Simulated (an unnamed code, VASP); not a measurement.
**Two plane-wave programs on CaF2**

The input INCAR:

```
PREC = Accurate ; ENCUT = 600
EDIFF = 1E-6 ; ISMEAR = 0
SIGMA = 0.05 ; LREAL = F
LASPH = T ; NELM = 120
ALGO = Normal ; ISIF = 2
LWAVE = F ; LCHARG = T
GGA = PS ; LELF = T
LVHAR = T ; NBANDS = 19
GGA_COMPAT = F
```

Contents of KPOINTS:

```
Automatic mesh
0
Gamma
  8 8 8
```

POSCAR

```
CaF2
1.0
    0.0000000000      2.5702046539      3.0842455847
    2.5702046539      0.0000000000      3.0842455847
    2.5702046539      2.5702046539      0.0000000000
Ca F
1 2
Direct
    0.0000000000      0.0000000000      0.0000000000
    0.2500000000      0.2500000000      0.2500000000
    0.7500000000      0.7500000000      0.7500000000
```

Input for the unnamed code:

```yaml
crystal:
  lattice:
    - [0.0, 2.5702046539, 3.0842455847]
    - [2.5702046539, 0.0, 3.0842455847]
    - [2.5702046539, 2.5702046539, 0.0]
  atoms:
    - { symbol: Ca, position: [0.0, 0.0, 0.0] }
    - { symbol: F, position: [0.25, 0.25, 0.25] }
    - { symbol: F, position: [0.75, 0.75, 0.75] }
basis:
  ecutwfc: 420
kpoints:
  mp_grid: { grid: [8, 8, 8] }
hamiltonian:
  xc: pbesol
scf:
  occupations: { method: gaussian, width: 0.05 }
output:
  forces: true
  stress: true
  eigenvalues: true
```

Alike in both runs: task single point; functional PBEsol; k mesh 8 × 8 × 8; occupations gaussian, width 0.05 eV; no spin polarisation.

```csv
,VASP,unnamed code
version,VASP 6.6.1,unnamed code
potentials or method,"VASP PAW PBE potentials, release 64 (Ca_sv, F)","scalar-relativistic, plane waves, PAW"
plane-wave cutoff (eV),600,420
valence electrons in the cell,24,24
```

VASP gave:

| Property | Result |
| --- | --- |
| gap on the k mesh at the Fermi level (eV) | 5.88 |
| least direct gap on the mesh (eV) | 6.14 |
| pressure (GPa) | -1.7 |
| traceless stress, the component that is largest in VASP (GPa) | -15.52 |

Problem. What did the unnamed code give for the same quantities?

Solution. gap on the k mesh at the Fermi level (eV): 5.90; least direct gap on the mesh (eV): 6.15; pressure (GPa): -1.9; traceless stress, the component that is largest in VASP (GPa): -15.63.

VASP's potentials were made for PBE, not for PBEsol.

Cost of the runs:

|  | unnamed code | VASP |
| --- | --- | --- |
| wall time | 2 s | not given |
| run on | 1 thread | 1 core |
| processor | not recorded | Intel Xeon Platinum 8259CL (Skylake/Cascade Lake) |
| launch command | `dft run input.yaml --threads 1 --pin off --max-ram 1228MiB --backend cpu --events-out ev --progress --plain --runs-dir out` | `mpirun -np 1 vasp_std > vasp.out` |

Each time is that of a single run on a host shared with other jobs, which can slow it. A run may also have computed things that aren't shown. The unnamed code was a development build.
